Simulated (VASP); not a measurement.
# C in VASP: single point with PBEsol

Aim: the single point of C with PBEsol.

Everything below comes from runs of VASP 6.6.1. Logs are shortened: lines on timing, memory, paths and dates and some standing lists are left out, and cuts for length are marked.

**1. The cell of the first run**

The cell holds a slab with vacuum, 16 atoms: a = 5.026 Å, b = 2.513 Å, c = 20.819 Å, α = 90.00°, β = 90.00°, γ = 90.00°.

**2. Single point, PBEsol**

File INCAR:

```
SYSTEM = C
PREC = Accurate ; ENCUT = 520
EDIFF = 1E-6 ; ISMEAR = 0
SIGMA = 0.03 ; LREAL = .False.
LASPH = .True. ; NELM = 120
ALGO = Normal ; ISIF = 2
LWAVE = .False. ; LCHARG = .False.
LDIPOL = .True. ; IDIPOL = 3
DIPOL = 0.5 0.5 0.500 ; GGA = PS
NBANDS = 46 ; ISYM = 0
GGA_COMPAT = .False. ; NELMDL = -8
```

File KPOINTS:

```
regular mesh
0
Gamma
  6 10 1
  0 0 0
```

File POSCAR:

```
C
1.0
    5.0256453315      0.0000000000      0.0000000000
    0.0000000000      2.5128226158      0.0000000000
    0.0000000000      0.0000000000     20.8189187919
C
16
Direct
   -0.1110811276      0.0008283952      0.3594379145
    0.6149714074      1.0008155891      0.3583061348
    0.5182308439      0.5008299926      0.3904031091
   -0.0179044069      0.5008054496      0.3922154457
    0.2540677109      0.5008049584      0.4294253732
    0.7433838959      0.5008154079      0.4423951385
    0.7432983227      1.0008139869      0.4825919185
    0.2542814671      1.0008104588      0.4745221213
    0.4953916831      0.0008089527      0.5256400503
    0.0063725785      0.0007960329      0.5175687398
    0.0062904921      0.5007980838      0.5577667348
    0.4956080140      0.5008084789      0.5707360163
    0.7675766984      0.5008054345      0.6079481341
    0.2314391168      0.5007898591      0.6097568166
    0.1347057046      0.0007989282      0.6418564333
    0.8607578204      0.0007921464      0.6407237487
```

Potentials or basis: VASP PAW PBE potentials, release 64 (C).

The run is started by

```bash
$ cat potpaw_PBE.64/C/POTCAR > POTCAR
$ mpirun -np 1 vasp_std > vasp.out
```

OUTCAR:

```text
SYSTEM = C
   PREC = Accurate
   ENCUT = 520
   EDIFF = 1E-6
   ISMEAR = 0
   LREAL = .False.
   LASPH = .True.
   NELM = 120
   ISIF = 2
   GGA = PS
   ISYM = 0
   NELMDL = -8

 ion  position               nearest neighbor table
   1  0.889  0.001  0.359-   2 1.38   4 1.50   4 1.50
   2  0.615  0.001  0.358-   1 1.38   3 1.50   3 1.50
   3  0.518  0.501  0.390-   2 1.50   2 1.50   5 1.56   6 1.57
   4  0.982  0.501  0.392-   1 1.50   1 1.50   5 1.57   6 1.59
   5  0.254  0.501  0.429-   3 1.56   8 1.57   8 1.57   4 1.57
   6  0.743  0.501  0.442-   7 1.51   7 1.51   3 1.57   4 1.59
   7  0.743  0.001  0.483-  10 1.51   6 1.51   6 1.51   9 1.53
   8  0.254  0.001  0.475-  10 1.53   5 1.57   5 1.57   9 1.61
   9  0.495  0.001  0.526-   7 1.53  12 1.57  12 1.57   8 1.61
  10  0.006  0.001  0.518-   7 1.51  11 1.51  11 1.51   8 1.53
  11  0.006  0.501  0.558-  10 1.51  10 1.51  14 1.57  13 1.59
  12  0.496  0.501  0.571-  14 1.56   9 1.57   9 1.57  13 1.57
  13  0.768  0.501  0.608-  16 1.50  16 1.50  12 1.57  11 1.59
  14  0.231  0.501  0.610-  15 1.50  15 1.50  12 1.56  11 1.57
  15  0.135  0.001  0.642-  16 1.38  14 1.50  14 1.50
  16  0.861  0.001  0.641-  15 1.38  13 1.50  13 1.50

IMPORTANT INFORMATION: All symmetrisations will be switched off!
NOSYMM: (Re-)initialisation of all symmetry stuff for point group C_1.

----------------------------------------------------------------------------------------

                                     Primitive cell

  volume of cell :     262.9129

  direct lattice vectors                    reciprocal lattice vectors
     5.025645331  0.000000000  0.000000000     0.198979421  0.000000000  0.000000000
     0.000000000  2.512822616  0.000000000     0.000000000  0.397958851  0.000000000
     0.000000000  0.000000000 20.818918792     0.000000000  0.000000000  0.048033234

  length of vectors
     5.025645331  2.512822616 20.818918792     0.198979421  0.397958851  0.048033234

  position of ions in fractional coordinates (direct lattice)
     0.888918872  0.000828395  0.359437914
     0.614971407  0.000815589  0.358306135
     0.518230844  0.500829993  0.390403109
     0.982095593  0.500805450  0.392215446
     0.254067711  0.500804958  0.429425373
     0.743383896  0.500815408  0.442395138
[... 8 lines left out ...]
     0.134705705  0.000798928  0.641856433
     0.860757820  0.000792146  0.640723749

  ion indices of the primitive-cell ions
   primitive index   ion index
                 1           1
                 2           2
[... 98 lines left out ...]
   NUPDOWN=      -1.0000    fix difference up-down
   EMIN   =  10.00;   EMAX   =-10.00  energy-range for DOS
   EFERMI =   0.00;   METHOD = LEGACY
   ISMEAR =     0;   SIGMA  =   0.03  broadening in eV -4-tet -1-fermi 0-gaus
   EFERMI_NEDOS =   21; number of points for ismear=-14 and -15
   IALGO  =     38    algorithm
   IMIX   =      4    mixing-type and parameters
     AMIX     =   0.40;   BMIX     =  1.00
     AMIX_MAG =   1.60;   BMIX_MAG =  1.00
  volume/ion in A,a.u.               =      16.43       110.89
  Fermi-wavevector in a.u.,A,eV,Ry     =   1.022188  1.931656 14.216303  1.044869
  Thomas-Fermi vector in A             =   2.155854
   LORBIT       =      0    0 simple, 1 ext, 2 COOP (PROOUT), +10 PAW based schemes
   GGA     = PS    functional components
   LHFCALC =     F    Hartree Fock is set to
   AEXX    =    0.0000 exact exchange contribution
   IVDW    =     0    specifies the selected vdW correction
   LEPSILON=     F    determine dielectric tensor
   LRPA    =     F    only Hartree local field effects (RPA)
 non-spin polarized calculation
 Gauss-broadening in eV      SIGMA  =   0.03
  energy-cutoff  :      520.00
  volume of cell :      262.91
 maximum number of plane-waves:      7119
 NGX is ok and might be reduce to    40

 dipolmoment           0.000000      0.000000      0.000005 electrons x Angstroem

 number of electron      64.0000008 magnetization

 dipolmoment           0.000000      0.000000     -0.000003 electrons x Angstroem

 Free energy of the ion-electron system (eV)
  ---------------------------------------------------
  ext. energy  EPLUGINS =         0.00000000
  ---------------------------------------------------
  free energy    TOTEN  =      -145.93013961 eV

  energy without entropy =     -145.93013961  energy(sigma->0) =     -145.93013961

 E-fermi :  -0.1423     XC(G=0):  -5.4718

 val. band max:       -0.3141271566   @ k =   0.5000   0.1000   0.0000
 cond. band min:       0.8615596017   @ k =   0.3333   0.5000   0.0000
 fundamental gap:      1.1756867582
 Fermi energy:        -0.1423179974

 k-point     1 :       0.0000    0.0000    0.0000
  band No.  band energies     occupation
      1     -21.9181      2.00000
      2     -20.9120      2.00000
      3     -18.8963      2.00000
      4     -17.2135      2.00000
      5     -17.0446      2.00000
      6     -15.9919      2.00000
[... 1117 lines left out ...]
     43       8.2398      0.00000
     44       8.3242      0.00000

 [... further k-points ...]

 [bands above 44 left out]

------------------------ aborting loop because EDIFF is reached ----------------------------------------

 vacuum level on the upper side and lower side of the slab       (xc-potential included)        -0.103        -0.104

  FORCE on cell =-STRESS in cart. coord.  units (eV):
  Direction    XX          YY          ZZ          XY          YZ          ZX
  --------------------------------------------------------------------------------------
  -------------------------------------------------------------------------------------
  Total       -6.0535671     10.2671803      0.5137159      0.0008947      0.0026024     -0.0171185
  in kB      -36.8901231     62.5676627      3.1305579      0.0054521      0.0158589     -0.1043195
  external PRESSURE =       9.6026992 kB  Pullay stress =       0.0000000 kB

 VOLUME and BASIS-vectors are now :
 -----------------------------------------------------------------------------
  energy-cutoff  :      520.00
  volume of cell :      262.91
      direct lattice vectors                 reciprocal lattice vectors
     5.025645331  0.000000000  0.000000000     0.198979421  0.000000000  0.000000000
     0.000000000  2.512822616  0.000000000     0.000000000  0.397958851  0.000000000
     0.000000000  0.000000000 20.818918792     0.000000000  0.000000000  0.048033234

 POSITION                                       TOTAL-FORCE (eV/Angst)
 -----------------------------------------------------------------------------------
      4.46739      0.00208      7.48311         0.062772     -0.002083     -0.051206
      3.09063      0.00205      7.45955        -0.062028      0.001343     -0.053587
      2.60444      1.25850      8.12777        -0.038990     -0.001871     -0.001633
      4.93566      1.25844      8.16550         0.046276      0.001874      0.006167
      1.27685      1.25843      8.94017        -0.008373      0.000730     -0.012781
      3.73598      1.25846      9.21019        -0.004679      0.000061     -0.000062
[... 8 lines left out ...]
      0.67698      0.00201     13.36276         0.061927     -0.000805      0.052952
      4.32586      0.00199     13.33918        -0.062664      0.001213      0.051571
 -----------------------------------------------------------------------------------
    total drift:                               -0.000014     -0.000376     -0.000089

  FREE ENERGIE OF THE ION-ELECTRON SYSTEM (eV)
  ---------------------------------------------------
  free  energy   TOTEN  =      -145.9301396120 eV

  energy  without entropy=     -145.9301396120  energy(sigma->0) =     -145.93013961

 vacuum level on the upper side and lower side of the slab         5.235         5.235
```

OSZICAR:

```text
N       E                     dE             d eps       ncg     rms          rms(c)
DAV:   1     0.454568016261E+03    0.45457E+03   -0.29263E+04  2944   0.120E+03
DAV:   2    -0.100870070179E+03   -0.55544E+03   -0.52369E+03  4128   0.289E+02
DAV:   3    -0.151270077317E+03   -0.50400E+02   -0.49702E+02  3694   0.895E+01
[... 19 lines left out ...]
DAV:  23    -0.145930106525E+03   -0.20711E-04   -0.45181E-07  2602   0.161E-03    0.635E-04
DAV:  24    -0.145930131564E+03   -0.25040E-04   -0.10649E-06  2708   0.159E-03    0.428E-04
DAV:  25    -0.145930137373E+03   -0.58087E-05   -0.19492E-07  2562   0.783E-04    0.172E-04
DAV:  26    -0.145930139333E+03   -0.19601E-05   -0.87654E-08  2364   0.597E-04    0.473E-05
DAV:  27    -0.145930139612E+03   -0.27866E-06   -0.32821E-08  2398   0.356E-04
   1 F= -.14593014E+03 E0= -.14593014E+03  d E =-.321621E-17
```

stdout:

```text
POSCAR found type information on POSCAR C
 POSCAR found :  1 types and      16 ions
 scaLAPACK will be used
 -----------------------------------------------------------------------------
|                                                                             |
|                                                                             |
|     You enforced a specific xc type in the INCAR file but a different       |
|     I HOPE YOU KNOW WHAT YOU ARE DOING!                                     |
|                                                                             |
 -----------------------------------------------------------------------------

 LDA part: xc-table for (Slater+PW92), standard interpolation
 POSCAR, INCAR and KPOINTS ok, starting setup
 FFT: planning ... GRIDC
 FFT: planning ... GRID_SOFT
 FFT: planning ... GRID
 WAVECAR not read
 entering main loop
```

It took 18 min on 1 thread of Oxide Virtual Turin-like, shared host; peak memory 0.44 GiB.

Results:

```
Free energy   : -145.9301 eV
Largest force : 0.082 eV/Å
```

Forces on the atoms (eV/Å):
```
C    0.063 -0.002 -0.051
C   -0.062  0.001 -0.054
C   -0.039 -0.002 -0.002
C    0.046  0.002  0.006
C   -0.008  0.001 -0.013
C   -0.005  0.000  0.000
C   -0.002  0.000  0.007
C    0.023 -0.001  0.003
C   -0.022  0.000 -0.004
C    0.002  0.001 -0.006
C    0.004  0.000 -0.001
C    0.008  0.000  0.013
C   -0.046 -0.001 -0.007
C    0.040  0.001  0.003
C    0.062 -0.001  0.053
C   -0.063  0.001  0.052
```

Caveat: the PAW data sets were made with another functional, which shifts forces and pressure a little.
